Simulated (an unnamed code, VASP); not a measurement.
# AgCl: VASP beside the unnamed code

```
Ag Cl
1.0
    -2.39525    2.39525    1.30754
     2.39525   -2.39525    1.30754
     2.39525    2.39525   -1.30754
Ag Cl
1 1
Direct
  0.00000 0.00000 0.00000
  0.25000 0.75000 0.50000
```

Alike in both runs: task relaxation of cell and atoms; functional PBE; k mesh 8 × 8 × 8; occupations gaussian, width 0.1 eV; no spin polarisation.

```csv
,VASP,unnamed code
version,VASP 6.6.1,unnamed code
potentials or method,"VASP PAW PBE potentials, release 64 (Ag_sv_GW, Cl), cutoff 630 eV","scalar-relativistic, plane waves, PAW"
valence electrons in the cell,26,26
```

```csv
,VASP,unnamed code,unnamed code less VASP
"gap on the k mesh at the Fermi level, each at its own relaxed structure (eV)",0.94,1.23,+0.283
relaxed volume (Å³/atom),22.17,27.43,+5.255
relaxed length of the cell vector where the two differ most in proportion (Å),3.944,4.187,+0.2432
```

One of these differences is far larger than is usual between the two programs; its cause wasn't traced.

Noted on VASP's run: the volume moved by over 15 %.

Time and hardware:

|  | VASP | unnamed code |
| --- | --- | --- |
| wall time | not given | 130 s |
| run on | 1 core | 1 thread |
| processor | AMD EPYC 7R43 (Zen 3) | Arm Neoverse V1 |
| launch command | `mpirun -np 1 vasp_std > vasp.out` | `dft run input.yaml --threads 1 --pin off --max-ram 2560MiB --backend cpu --events-out ev --progress --plain --runs-dir out` |

Each run was timed once on a host shared with other jobs, which can slow it. The unnamed code's time covers its whole relaxation, of 31 steps. The unnamed code was a development build.
